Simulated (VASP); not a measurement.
Runs of VASP 6.6.1 on CoSi2. The structure is that of space group Fm-3m (No. 225), or close to it. The cells are those of the table. 

| task | level | spin | cell | k mesh | gap on the mesh (eV) | pressure (GPa) |
| --- | --- | --- | --- | --- | --- | --- |
| single point | r2SCAN | off | a = 3.733 Å, angles 60.0°, 3 atoms | 14 × 14 × 14 | none | 4.1 |
| single point | r2SCAN | off | a = 3.758 Å, angles 60.0°, 3 atoms | 14 × 14 × 14 | none | -0.1 |
| single point | PBE | collinear | a = 3.792 Å, angles 60.0°, 3 atoms | 6 × 6 × 6 | none | -0.5 |
| electric field gradients | r2SCAN | off | a = 3.758 Å, angles 60.0°, 3 atoms | 14 × 14 × 14 | none | -0.1 |
| single point | r2SCAN | off | a = 3.783 Å, angles 60.0°, 3 atoms | 14 × 14 × 14 | none | (a) |
| single point | r2SCAN | off | a = 3.758 Å, angles 60.0°, 3 atoms | 12 × 12 × 12 | none | -0.1 |
| single point | r2SCAN | off | a = 3.808 Å, angles 60.0°, 3 atoms | 14 × 14 × 14 | none | -7.2 |

Alike in all rows: potentials or basis VASP PAW PBE potentials, release 64 (Co, Si); cutoff (eV) 520; smearing gaussian 0.05 eV.

Task: Estimate the missing entries.

Result: (a) -3.8.

Caveats: the PAW data sets were made with another functional, which shifts forces and pressure a little (at least some runs); an odd number of electrons without spin polarisation forces a metal (at least some runs); a magnetic or distorted state may lie lower (at least some runs); the cell stands under tension (at least some runs); the cell stands under pressure (at least some runs).

A gap of «none» marks levels without a gap at the run's occupations.

Timing: 7 timed runs behind this (inputs of 3 atoms) needed 18 s to 3.1 min of wall time each (median 2.4 min), on one MPI rank of AMD EPYC 9R45 (Zen 5). Among them: PBE single point, 18 s; r2SCAN single point (5 runs), 1.7 to 2.9 min each. Launch command: `mpirun -np 1 vasp_std > vasp.out`. Each time covers all that its run computed. The hosts were shared, so the times are rough.
